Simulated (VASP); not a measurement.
# H24CO11 in VASP: notebook

The runs below take H24CO11 through single point, with PBEsol.

Program: VASP 6.6.1. These are calculated values, not measurements. Logs are shortened: lines on timing, memory, paths and dates and some standing lists are left out, and cuts for length are marked.

### 1 The cell of the first run

The cell holds a disordered packing, 36 atoms: a = 6.913 Å, b = 6.913 Å, c = 6.913 Å, α = 90.00°, β = 90.00°, γ = 90.00°.

### 2 Single point, PBEsol

The input, INCAR:

```
  PREC = Accurate
  ENCUT = 520
  EDIFF = 1E-6
  ISMEAR = -1
  SIGMA = 0.02
  LREAL = Auto
  LASPH = T
  NELM = 120
  ALGO = Normal
  ISIF = 2
  LWAVE = F
  LCHARG = T
  GGA = PS
  LELF = T
  LVHAR = T
  NBANDS = 71
  GGA_COMPAT = F
```

The input, KPOINTS:

```
regular mesh
0
Gamma
  1 1 1
```

The input, POSCAR:

```
H24CO11
1.0
    6.9125170000      0.0000000000      0.0000000000
    0.0000000000      6.9125170000      0.0000000000
    0.0000000000      0.0000000000      6.9125170000
O H C
11 24 1
Direct
    0.7489167839      0.9252056812      0.1860537920
    0.6326639052      0.9618204194      0.7312242415
    0.2467552702      0.1508567719      0.9132563435
   -0.0218444309      0.7031736775      0.7396437506
    0.7496545759      0.2645201451      0.3475434491
    0.4336625863      0.3233988430      0.1845203419
    0.4091418509      0.8808368934      0.3855614388
    0.3475868486      0.5738575399      0.8424283080
    0.8918748410      0.3085272702      0.8977337777
    0.0974753480      0.3139377451      0.5045050884
    1.0298419519      0.7222260719      0.3464150613
    0.6107326752      0.9220230489      0.2030374754
    0.7580451520      0.8955493346      0.0523543016
    0.7049675249      1.0595272315      0.6585734256
    0.7356799267      0.8468550602      0.7516654209
    0.2577642847      0.0793632768      0.7946598902
    0.1191895803      0.2354135259      0.9022183960
    0.1176416637      0.6968518124      0.7842150696
   -0.0003037967      0.6819802396      0.5990292682
    0.6124831230      0.2895472083      0.3093518613
    0.7791228579      0.1282166829      0.3131131540
    0.4303063558      0.4267186612      0.0866399316
    0.3774023268      0.2235943868      0.1103650089
    0.4659084383      0.8789273140      0.5103929582
    0.2803320411      0.8200196831      0.3995360879
    0.3531564552      0.4397674537      0.7935170358
    0.4682520130      0.6145663005      0.8124536981
    0.8360051773      0.3302993685      1.0210318470
    0.9044751716      0.4341255146      0.8359907108
    0.1476886060      0.1930411166      0.4288452383
   -0.0409402248      0.3233843765      0.4725774996
    1.1766336343      0.4859011558      0.2263285573
    0.9134588747      0.8159690602      0.3302270360
    0.8985149693      0.4786534341      0.2186323737
    1.0410100981      0.6436295202      0.0447883166
    1.0242000128      0.5801938715      0.1897716852
```

Potentials or basis: VASP PAW PBE potentials, release 64 (O, H, C).

Launch:

```sh
$ cat potpaw_PBE.64/O/POTCAR potpaw_PBE.64/H/POTCAR potpaw_PBE.64/C/POTCAR > POTCAR
$ mpirun -np 1 vasp_gam > vasp.out
```

OUTCAR:

```text
PREC = Accurate
   ENCUT = 520
   EDIFF = 1E-6
   ISMEAR = -1
   LREAL = Auto
   LASPH = T
   NELM = 120
   ISIF = 2
   GGA = PS

 ion  position               nearest neighbor table
   1  0.749  0.925  0.186-  13 0.95  12 0.96
   2  0.633  0.962  0.731-  14 0.98  15 1.08
   3  0.247  0.151  0.913-  16 0.96  17 1.06
   4  0.978  0.703  0.740-  19 0.99  18 1.01
   5  0.750  0.265  0.348-  21 0.99  20 1.00
   6  0.434  0.323  0.185-  23 0.94  22 0.98
   7  0.409  0.881  0.386-  24 0.95  25 0.99
   8  0.348  0.574  0.842-  27 0.90  26 0.99
   9  0.892  0.309  0.898-  28 0.95  29 0.97
  10  0.097  0.314  0.505-  31 0.98  30 1.05
  11  0.030  0.722  0.346-  33 1.04  36 1.46
  12  0.611  0.922  0.203-   1 0.96
  13  0.758  0.896  0.052-   1 0.95
  14  0.705  0.060  0.659-   2 0.98
  15  0.736  0.847  0.752-   2 1.08
  16  0.258  0.079  0.795-   3 0.96
  17  0.119  0.235  0.902-   3 1.06
[... 16 lines left out ...]
  34  0.899  0.479  0.219-  36 1.13
  35  0.041  0.644  0.045-  36 1.10
  36  0.024  0.580  0.190-  35 1.10  34 1.13  32 1.26  11 1.46

  LATTYP: Found a simple cubic cell.
 ALAT       =     6.9125170000

  Lattice vectors:

 A1 = (   6.9125170000,   0.0000000000,   0.0000000000)
 A2 = (   0.0000000000,   6.9125170000,   0.0000000000)
 A3 = (   0.0000000000,   0.0000000000,   6.9125170000)

Analysis of symmetry for initial positions (statically):
=====================================================================
 Subroutine PRICEL returns:
 Original cell was already a primitive cell.

 Routine SETGRP: Setting up the symmetry group for a
 simple cubic supercell.

 Subroutine GETGRP returns: Found  1 space group operations
 (whereof  1 operations were pure point group operations)
 out of a pool of 48 trial point group operations.

The static configuration has the point symmetry C_1 .

Analysis of symmetry for dynamics (positions and initial velocities):
=====================================================================
 Subroutine PRICEL returns:
 Original cell was already a primitive cell.

 Routine SETGRP: Setting up the symmetry group for a
 simple cubic supercell.

 Subroutine GETGRP returns: Found  1 space group operations
 (whereof  1 operations were pure point group operations)
 out of a pool of 48 trial point group operations.

The dynamic configuration has the point symmetry C_1 .

 Subroutine INISYM returns: Found  1 space group operations
 (whereof  1 operations are pure point group operations),
 and found     1 'primitive' translations

----------------------------------------------------------------------------------------

                                     Primitive cell

  volume of cell :     330.3000

  direct lattice vectors                    reciprocal lattice vectors
     6.912517000  0.000000000  0.000000000     0.144665105  0.000000000  0.000000000
     0.000000000  6.912517000  0.000000000     0.000000000  0.144665105  0.000000000
     0.000000000  0.000000000  6.912517000     0.000000000  0.000000000  0.144665105

  length of vectors
     6.912517000  6.912517000  6.912517000     0.144665105  0.144665105  0.144665105

  position of ions in fractional coordinates (direct lattice)
     0.748916784  0.925205681  0.186053792
     0.632663905  0.961820419  0.731224242
     0.246755270  0.150856772  0.913256344
     0.978155569  0.703173677  0.739643751
     0.749654576  0.264520145  0.347543449
     0.433662586  0.323398843  0.184520342
[... 28 lines left out ...]
     0.041010098  0.643629520  0.044788317
     0.024200013  0.580193872  0.189771685

  ion indices of the primitive-cell ions
   primitive index   ion index
                 1           1
                 2           2
                 3           3
                 4           4
                 5           5
                 6           6
[... 28 lines left out ...]
                35          35
                36          36

----------------------------------------------------------------------------------------

 KPOINTS: regular mesh

Automatic generation of k-mesh.
 Grid dimensions read from file:
 generate k-points for:    1    1    1

 Generating k-lattice:

  Cartesian coordinates                     Fractional coordinates (reciprocal lattice)
     0.144665105  0.000000000  0.000000000     1.000000000  0.000000000  0.000000000
     0.000000000  0.144665105  0.000000000     0.000000000  1.000000000  0.000000000
     0.000000000  0.000000000  0.144665105     0.000000000  0.000000000  1.000000000

  Length of vectors
     0.144665105  0.144665105  0.144665105

  Shift w.r.t. Gamma in fractional coordinates (k-lattice)
     0.000000000  0.000000000  0.000000000

 Subroutine IBZKPT returns following result:
 ===========================================

 Found      1 irreducible k-points:

 Following reciprocal coordinates:
            Coordinates               Weight
  0.000000  0.000000  0.000000      1.000000
   k-points           NKPTS =      1   k-points in BZ     NKDIM =      1   number of bands    NBANDS=     71
   number of dos      NEDOS =    301   number of ions     NIONS =     36
   total plane-waves  NPLWV = 157464
   dimension x,y,z NGX =    54 NGY =   54 NGZ =   54
   dimension x,y,z NGXF=   108 NGYF=  108 NGZF=  108
   ions per type =              11  24   1
   NGX,Y,Z   is equivalent  to a cutoff of  12.99, 12.99, 12.99 a.u.
   NGXF,Y,Z  is equivalent  to a cutoff of  25.97, 25.97, 25.97 a.u.
 SYSTEM =  unknown system
   PREC   = accura    normal or accurate (medium, high low for compatibility)
   ISTART =      0    job   : 0-new  1-cont  2-samecut
   ICHARG =      2    charge: 1-file 2-atom 10-const
   ISPIN  =      1    spin polarized calculation?
   LNONCOLLINEAR =      F non collinear calculations
   LSORBIT =      F    spin-orbit coupling
   LASPH  =      T    aspherical Exc in radial PAW
   ENCUT  =  520.0 eV  38.22 Ry    6.18 a.u.  12.85 12.85 12.85*2*pi/ulx,y,z
   NELM   =    120;   NELMIN=  2; NELMDL= -5     # of ELM steps
   EDIFF  = 0.1E-05   stopping-criterion for ELM
   LREAL  =      T    real-space projection
   EDIFFG = 0.1E-04   stopping-criterion for IOM
   NSW    =      0    number of steps for IOM
   IBRION =     -1    ionic relax: 0-MD 1-quasi-New 2-CG
   NFREE  =      0    steps in history (QN), initial steepest desc. (CG)
   ISIF   =      2    stress and relaxation
   ISYM   =      2    0-nonsym 1-usesym 2-fastsym
   POTIM  = 0.5000    time-step for ionic-motion
   TEBEG  =    0.0;   TEEND  =   0.0 temperature during run
   PSTRESS=    0.0 pullay stress
   NELECT =      94.0000    total number of electrons
   NUPDOWN=      -1.0000    fix difference up-down
   EMIN   =  10.00;   EMAX   =-10.00  energy-range for DOS
   EFERMI =   0.00;   METHOD = LEGACY
   ISMEAR =    -1;   SIGMA  =   0.02  broadening in eV -4-tet -1-fermi 0-gaus
   EFERMI_NEDOS =   21; number of points for ismear=-14 and -15
   IALGO  =     38    algorithm
   IMIX   =      4    mixing-type and parameters
     AMIX     =   0.40;   BMIX     =  1.00
     AMIX_MAG =   1.60;   BMIX_MAG =  1.00
  volume/ion in A,a.u.               =       9.18        61.92
  Fermi-wavevector in a.u.,A,eV,Ry     =   1.076832  2.034917 15.776865  1.159567
  Thomas-Fermi vector in A             =   2.212727
   LORBIT       =      0    0 simple, 1 ext, 2 COOP (PROOUT), +10 PAW based schemes
   GGA     = PS    functional components
   LHFCALC =     F    Hartree Fock is set to
   AEXX    =    0.0000 exact exchange contribution
   IVDW    =     0    specifies the selected vdW correction
   LEPSILON=     F    determine dielectric tensor
   LRPA    =     F    only Hartree local field effects (RPA)
 non-spin polarized calculation
  energy-cutoff  :      520.00
  volume of cell :      330.30
 maximum number of plane-waves:      4463
 NGX is ok and might be reduce to    50

 number of electron      94.0000016 magnetization

 Free energy of the ion-electron system (eV)
  ---------------------------------------------------
  ext. energy  EPLUGINS =         0.00000000
  ---------------------------------------------------
  free energy    TOTEN  =      -176.58874298 eV

  energy without entropy =     -176.58874298  energy(sigma->0) =     -176.58874298

 E-fermi :  -2.1354     XC(G=0):  -7.2629

 val. band max:       -2.6424367132   @ k =   0.0000   0.0000   0.0000
 cond. band min:       1.2453879970   @ k =   0.0000   0.0000   0.0000
 fundamental gap:      3.8878247103
 Fermi energy:        -2.1354258309

 k-point     1 :       0.0000    0.0000    0.0000
  band No.  band energies     occupation
      1     -23.0641      2.00000
      2     -22.9290      2.00000
      3     -22.1345      2.00000
      4     -21.9944      2.00000
      5     -21.7337      2.00000
      6     -21.5099      2.00000
[... 51 lines left out ...]
     58       6.2580      0.00000
     59       6.6691      0.00000
 [bands above 59 left out]

------------------------ aborting loop because EDIFF is reached ----------------------------------------

  FORCE on cell =-STRESS in cart. coord.  units (eV):
  Direction    XX          YY          ZZ          XY          YZ          ZX
  --------------------------------------------------------------------------------------
  -------------------------------------------------------------------------------------
  Total       -0.7300575     -2.1103320      4.9587637      7.8995678      1.3884205     -0.2638281
  in kB       -3.5412698    -10.2365290     24.0533381     38.3182157      6.7347731     -1.2797437
  external PRESSURE =       3.4251798 kB  Pullay stress =       0.0000000 kB

 VOLUME and BASIS-vectors are now :
 -----------------------------------------------------------------------------
  energy-cutoff  :      520.00
  volume of cell :      330.30
      direct lattice vectors                 reciprocal lattice vectors
     6.912517000  0.000000000  0.000000000     0.144665105  0.000000000  0.000000000
     0.000000000  6.912517000  0.000000000     0.000000000  0.144665105  0.000000000
     0.000000000  0.000000000  6.912517000     0.000000000  0.000000000  0.144665105

 POSITION                                       TOTAL-FORCE (eV/Angst)
 -----------------------------------------------------------------------------------
      5.17690      6.39550      1.28610         0.486965     -0.048845      0.705082
      4.37330      6.64860      5.05460         1.496441     -2.717503      0.425614
      1.70570      1.04280      6.31290        -1.322844      1.506079      0.425167
      6.76152      4.86070      5.11280         0.800112     -0.202942      0.391168
      5.18200      1.82850      2.40240         0.825960     -0.210380      0.985589
      2.99770      2.23550      1.27550         0.678989      2.080928      0.944409
[... 28 lines left out ...]
      0.28348      4.44910      0.30960        -0.401507      0.284661      0.114463
      0.16728      4.01060      1.31180         2.703209     -1.515720      2.315016
 -----------------------------------------------------------------------------------
    total drift:                                0.002977      0.003536      0.013771

  FREE ENERGIE OF THE ION-ELECTRON SYSTEM (eV)
  ---------------------------------------------------
  free  energy   TOTEN  =      -176.5887429804 eV

  energy  without entropy=     -176.5887429803  energy(sigma->0) =     -176.58874298
```

Run time: 89 s. Hardware: 1 thread of Intel Xeon 8481C, shared host; peak memory 0.37 GiB.

Results:

| Quantity | Value |
| --- | --- |
| Free energy | -176.5887 eV |
| Pressure | 0.3 GPa |
| Largest force | 4.671 eV/Å |
| Band gap on the k mesh | 3.89 eV |

Forces on the atoms (eV/Å):
```
O    0.487 -0.049  0.705
O    1.496 -2.718  0.426
O   -1.323  1.506  0.425
O    0.800 -0.203  0.391
O    0.826 -0.210  0.986
O    0.679  2.081  0.944
O   -0.930  0.056 -1.464
O   -3.311 -1.963  0.880
O    0.686 -0.768 -1.449
O    1.505 -2.231 -0.553
O   -1.103  0.866 -0.118
H   -1.530 -0.214  1.034
H    0.771 -0.018 -1.591
H    0.161  0.168  0.134
H   -1.297  2.319 -0.693
H    0.025 -0.253 -0.561
H    0.974 -1.425  0.042
H   -0.859 -0.092  0.048
H   -0.231 -0.027 -0.828
H   -0.263 -0.049 -0.407
H   -0.293  0.484 -0.393
H    0.070  0.306  0.286
H   -1.096 -2.178 -1.333
H    0.987  0.174  1.737
H   -0.147 -0.058 -0.486
H   -0.752 -0.137  0.036
H    4.075  2.044 -1.021
H   -0.637  0.124  1.571
H    0.128  0.762 -0.350
H   -0.873  2.250  1.264
H   -0.305 -0.284 -0.297
H   -2.892  1.433 -0.888
H    1.199 -1.223 -0.433
H    0.671  0.759 -0.475
H   -0.402  0.285  0.114
C    2.703 -1.516  2.315
```

Caveat: the k points lie up to 0.91 Å⁻¹ apart; the PAW data sets were made with another functional, which shifts forces and pressure a little.

### 3 Single point, PBEsol

The input, INCAR:

```
SYSTEM = H24CO11
PREC = Accurate
ENCUT = 520
EDIFF = 1E-6
ISMEAR = -1
SIGMA = 0.02
LREAL = Auto
LASPH = .True.
NELM = 120
ALGO = Normal
ISIF = 2
LWAVE = .False.
LCHARG = .True.
GGA = PS
LELF = .True.
LVHAR = .True.
NBANDS = 71
GGA_COMPAT = .False.
```

The input, KPOINTS:

```
Automatic mesh
0
Gamma
  1 1 1
  0 0 0
```

The input, POSCAR:

```
H24CO11
1.0
    6.9125170000      0.0000000000      0.0000000000
    0.0000000000      6.9125170000      0.0000000000
    0.0000000000      0.0000000000      6.9125170000
O H C
11 24 1
Direct
    0.6999331792      0.8650105309      0.1651930838
    0.6181539951      0.9653068484      0.7211121506
    0.2734459821      0.1535764758      0.9058928897
   -0.0366726042      0.6631593094      0.7168155970
    0.7017270265      0.2525129414      0.4271671231
    0.4443099380      0.3739882303      0.1702852955
    0.4125270144      0.8696542808      0.3846211156
    0.3233265104      0.5559335333      0.7406564063
    0.9197807398      0.2689034978      0.8835565974
    0.1374463166      0.3070950856      0.4965629741
    1.0012705936      0.6967071473      0.3373011596
    0.5698503165      0.8558242967      0.2329108196
    0.6755426424      0.9187536175      0.0355297499
    0.6611195314      1.1077730442      0.7522151483
    0.7338426799      0.8713902620      0.7358535248
    0.3158039250      0.0304954042      0.8309708316
    0.1322383728      0.1495981854      0.9153395210
    0.1002095185      0.6799404616      0.7660740654
   -0.0118336056      0.6529604195      0.5758394518
    0.5955862387      0.2810264336      0.3307767634
    0.6919476654      0.1059527232      0.4160857760
    0.4999770706      0.4698867287      0.0939165864
    0.3811346865      0.2802307756      0.0711173658
    0.4370766828      0.9048513009      0.5256261938
    0.2707841442      0.8403595969      0.3747694219
    0.2617859746      0.4293804992      0.7450542255
    0.3810478875      0.5740166715      0.6075645094
    0.8116291070      0.2806647709      0.9846051735
    0.9119688241      0.3872106210      0.8093578649
    0.2134678294      0.3449828767      0.3816410144
   -0.0059891354      0.2836014725      0.4581688551
    1.1251473233      0.5632101881      0.0657792234
    0.8758893468      0.7809456382      0.3148491353
    0.9616178882      0.4302050903      0.2035293367
    0.8911949150      0.6488663970      0.0742999981
    1.0074188606      0.5753186574      0.1624589133
```

Potentials or basis: VASP PAW PBE potentials, release 64 (O, H, C).

Launch:

```sh
$ cat potpaw_PBE.64/O/POTCAR potpaw_PBE.64/H/POTCAR potpaw_PBE.64/C/POTCAR > POTCAR
$ mpirun -np 1 vasp_gam > vasp.out
```

Run time: 92 s. Hardware: 1 thread of Intel Xeon 8481C, shared host; peak memory 0.36 GiB.

Results (log left out):

- Free energy: -176.9206 eV
- Pressure: -2.7 GPa
- Largest force: 3.733 eV/Å
- Band gap on the k mesh: 4.05 eV

Forces on the atoms (eV/Å):
```
O   -0.286  0.187 -0.198
O    1.311  0.888  0.995
O    1.441 -2.167 -0.961
O    0.026  0.530  1.010
O   -0.254 -2.015 -0.481
O   -1.497 -2.720  0.600
O   -1.294 -0.118  1.616
O    1.388  1.140 -0.575
O   -2.233 -1.019  1.856
O   -1.661 -0.561 -0.480
O   -0.281  0.729 -0.813
H    0.214  0.153  0.045
H    0.091 -0.203  0.276
H   -0.133 -2.493 -0.859
H   -0.901  1.197 -0.250
H   -0.405  2.070  1.292
H   -0.646  0.334 -0.156
H   -0.767 -0.418 -0.355
H   -0.118 -0.168 -0.704
H    0.314  0.715  0.109
H    0.447  1.451  0.392
H    0.952  2.067 -1.355
H    0.342  0.429  0.594
H    0.268 -0.123 -1.251
H    0.552  0.069 -0.138
H   -0.017 -0.581 -0.628
H   -0.740 -0.479  1.368
H    1.625 -0.072 -1.192
H    0.138  1.210 -0.702
H   -0.489 -0.209  0.167
H    1.969  0.480  0.250
H    2.075  0.531 -0.070
H    1.727 -0.950 -0.268
H   -0.159 -0.317  0.063
H    0.405 -0.876 -0.005
C   -3.403  1.307  0.808
```

Stress tensor (GPa, compression positive):
```
-2.77  0.67 -0.14
 0.67 -2.89 -1.71
-0.14 -1.71 -2.42
```

Levels at points of the mesh, in eV from the valence-band top:
| k point | band 45 | band 46 | band 47 | band 48 | band 49 | band 50 |
| --- | --- | --- | --- | --- | --- | --- |
| (0.00, 0.00, 0.00) | -0.29 | -0.20 | 0.00 | 4.05 | 6.32 | 6.87 |

Caveat: the k points lie up to 0.91 Å⁻¹ apart; the PAW data sets were made with another functional, which shifts forces and pressure a little.
